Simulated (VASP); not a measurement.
Write the native input for VASP 6.6.1 that does the following.

```yaml
Task: single point
Functional: PBE
Dispersion: D3(BJ)
Potentials_or_basis: VASP PAW PBE potentials, release 64 (Ag)
Cutoff: 500 eV
k_mesh: 8 × 8 × 8
Occupations: gaussian, width 0.1 eV
Spin: no spin polarisation
Dipole_correction: no
Further_INCAR_settings: ALGO = Normal; EDIFF = 1e-06; NBANDS = 12
```

The structure of Ag lies in POSCAR:

```
Ag
1.0
    0.0000000000      2.0300000000      2.0300000000
    2.0300000000      0.0000000000      2.0300000000
    2.0300000000      2.0300000000      0.0000000000
Ag
1
Direct
    0.0000000000      0.0000000000      0.0000000000
```

The input as run:

INCAR

```
PREC = Accurate
ENCUT = 500
EDIFF = 1E-6
ISMEAR = 0
SIGMA = 0.1
LREAL = False
LASPH = True
NELM = 120
ALGO = Normal
ISIF = 2
LWAVE = False
LCHARG = True
GGA = PE
IVDW = 12
LELF = True
LVHAR = True
NBANDS = 12
GGA_COMPAT = False
```

KPOINTS

```
Automatic mesh
0
Gamma
  8 8 8
```

Potentials or basis: VASP PAW PBE potentials, release 64 (Ag).

Run with:

```sh
$ cat potpaw_PBE.64/Ag/POTCAR > POTCAR
$ mpirun -np 1 vasp_std > vasp.out
```

It gave:

```json
{
 "Pressure": "1.6 GPa",
 "Band gap on the k mesh": "zero (an odd number of electrons rules out a gap without spin polarisation)",
 "Dispersion energy per atom": "-0.601 eV"
}
```

It took 5.9 s on 1 thread of Intel(R) Xeon(R) Processor (Emerald Rapids), with other jobs on the host, peak memory 0.15 GiB.
